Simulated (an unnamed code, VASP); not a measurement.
**C in VASP and in the unnamed code**

```
CELL_PARAMETERS angstrom
3.73798 0.00000 0.00000
-1.86899 3.23719 0.00000
0.00000 0.00000 6.86064
ATOMIC_POSITIONS crystal
C 0.14419 0.17559 0.27402
C 0.82441 0.96860 0.60736
C 0.03140 0.85581 0.94069
C 0.82441 0.85581 0.39264
C 0.03140 0.17559 0.05931
C 0.14419 0.96860 0.72598
C 0.50481 0.49519 0.33333
C 0.50481 0.00961 0.66667
C 0.99039 0.49519 0.00000
```

Alike in both runs: task relaxation of cell and atoms; functional PBE; k mesh 12 × 12 × 6; occupations gaussian, width 0.1 eV; no spin polarisation.

```csv
,VASP,unnamed code
version,VASP 6.6.1,unnamed code
potentials or method,"VASP PAW PBE potentials, release 64 (C)","scalar-relativistic, plane waves, PAW"
plane-wave cutoff (eV),600,420
valence electrons in the cell,36,36
```

```tsv
	VASP	unnamed code	unnamed code less VASP
gap on the k mesh at the Fermi level, each at its own relaxed structure (eV)	none	none	-
relaxed volume (Å³/atom)	9.22	9.22	+0.007
relaxed length of the cell vector where the two differ most in proportion (Å)	6.854	6.858	+0.0036
```

A gap of «none» marks a metal or a gap that the smearing closes.

Time and hardware:

- unnamed code: 101 s of wall time on 1 thread of an Intel Xeon Platinum 8488C (Sapphire Rapids), started by `dft run input.yaml --threads 1 --pin off --max-ram 2560MiB --backend cpu --events-out ev --progress --plain --runs-dir out`.

Each run was timed once on a shared host, so it is rough. The unnamed code's time covers its whole relaxation, of 8 steps. The unnamed code was a development build. These times show the scale of the cost.
